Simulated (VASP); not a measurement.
Set up this calculation in VASP 6.6.1, as the native input.

* Task: single point
* Functional: PBE
* Potentials or basis: VASP PAW PBE potentials, release 64 (Mn_pv, O)
* Cutoff: 520 eV
* k mesh: 14 × 14 × 14
* Occupations: gaussian, width 0.05 eV
* Spin: no spin polarisation
* Dipole correction: no
* Further INCAR settings: ALGO = Normal; EDIFF = 1e-06; NBANDS = 16

The structure of MnO (Manganosite) lies in POSCAR:

```
MnO
1.0
    0.0000000000      2.0233794126      2.0233794126
    2.0233794126      0.0000000000      2.0233794126
    2.0233794126      2.0233794126      0.0000000000
Mn O
1 1
Direct
    0.0000000000      0.0000000000      0.0000000000
    0.5000000000      0.5000000000      0.5000000000
```

This cell differs from its parent crystal: volume scaled by 0.960.

One way to write it, as run:

INCAR

```
PREC = Accurate
ENCUT = 520
EDIFF = 1E-6
ISMEAR = 0
SIGMA = 0.05
LREAL = F
LASPH = T
NELM = 100
ALGO = Normal
ISIF = 2
LWAVE = F
LCHARG = F
GGA = PE
NBANDS = 16
```

KPOINTS

```
regular mesh
0
Gamma
  14 14 14
```

Potentials or basis: VASP PAW PBE potentials, release 64 (Mn_pv, O).

Launch:

```sh
$ cat potpaw_PBE.64/Mn_pv/POTCAR potpaw_PBE.64/O/POTCAR > POTCAR
$ mpirun -np 1 vasp_std > vasp.out
```

It gave:

```json
{"Pressure": "12.2 GPa"}
```

Caveat: an odd number of electrons without spin polarisation forces a metal; a magnetic or distorted state may lie lower; the run has no spin polarisation.

Run time: 25 s on 1 thread of Intel Xeon 8259CL (shared host), peak memory 0.15 GiB.
